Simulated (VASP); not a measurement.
## Na2GaCl3: relaxation of cell and atoms with PBE

Crystal: Na2GaCl3.

```
Na Ga Cl
1.0
     3.81322    0.00000    0.00000
     0.00000    3.81322    0.00000
     0.00000    0.00000   12.07462
Na Ga Cl
2 1 3
Direct
  0.00000 0.00000 0.33344
  0.00000 0.00000 0.66656
  0.00000 0.00000 0.00000
  0.50000 0.50000 0.17872
  0.50000 0.50000 0.50000
  0.50000 0.50000 0.82128
```

The cell was generated, and may not be a known phase.

```json
{
 "Program": "VASP 6.6.1",
 "Task": "relaxation of cell and atoms",
 "Functional": "PBE",
 "Potentials or basis": "VASP PAW PBE potentials, release 64 (Na_pv, Ga_d, Cl)",
 "Cutoff": "500 eV",
 "k mesh": "3 × 3 × 1",
 "Occupations": "gaussian, width 0.15 eV",
 "Spin": "no spin polarisation",
 "Dipole correction": "no",
 "Further INCAR settings": "ALGO = Normal; EDIFF = 1e-07; IBRION = 2; EDIFFG = -0.08; NSW = 36; ISIF = 3"
}
```

| Quantity | Value |
| --- | --- |
| Relaxed volume | 22.88 Å³/atom |
| Relaxed cell | a = 3.575 Å, b = 3.575 Å, c = 10.745 Å, α = 90.00°, β = 90.00°, γ = 90.00° |
| Space group after relaxing (to 0.1 Å) | P4/mmm (No. 123) |
| Energy gained by relaxing | 92.0 meV/atom |
| Ionic steps | 4 |
| Pressure after relaxing | 0.2 GPa |
| Largest force after relaxing | 0.073 eV/Å |
| Band gap on the k mesh | 3.60 eV (least direct gap 3.86 eV) |

Forces in eV/Å, atoms in the order of the input:
```
Na   0.000  0.000  0.073
Na   0.000  0.000 -0.073
Ga   0.000  0.000  0.000
Cl   0.000  0.000 -0.060
Cl   0.000  0.000  0.000
Cl   0.000  0.000  0.060
```

Stress tensor (GPa, compression positive):
```
0.10 0.00 0.00
0.00 0.10 0.00
0.00 0.00 0.41
```

The path:
| step | energy change (eV) | largest force (eV/Å) | pressure (GPa) | volume (Å³) |
| --- | --- | --- | --- | --- |
| 1 | 0.0000 | 0.1227 | -3.51 | 175.57 |
| 2 | -0.3350 | 0.1026 | -2.64 | 159.76 |
| 3 | -0.5407 | 0.0784 | -0.78 | 142.96 |
| 4 | -0.5520 | 0.0728 | 0.21 | 137.30 |

Final structure:
```yaml
crystal:
  lattice:
    - [3.57460, 0.00000, 0.00000]
    - [0.00000, 3.57460, 0.00000]
    - [0.00000, 0.00000, 10.74483]
  atoms:
    - { symbol: Na, position: [0.00000, 0.00000, 0.33444] }
    - { symbol: Na, position: [0.00000, 0.00000, 0.66556] }
    - { symbol: Ga, position: [0.00000, 0.00000, 0.00000] }
    - { symbol: Cl, position: [0.50000, 0.50000, 0.17743] }
    - { symbol: Cl, position: [0.50000, 0.50000, 0.50000] }
    - { symbol: Cl, position: [0.50000, 0.50000, 0.82257] }
```

Levels at points of the mesh, in eV from the valence-band top:
```tsv
k point	band 21	band 22	band 23	band 24	band 25	band 26	band 27	band 28
(0.00, 0.00, 0.00)	-0.55	-0.45	-0.26	-0.26	3.60	4.84	7.21	7.21
```

It took 52 s on 1 thread of Intel Xeon 8481C, on a shared host, peak memory 0.26 GiB.

Caveat: the k points lie up to 0.59 Å⁻¹ apart in the final cell; the volume moved by over 15 % at a fixed basis, so the end points are rough; the relaxation stopped at a loose force limit of 0.08 eV/Å, so its end isn't a converged minimum. A k mesh can miss the band edges.
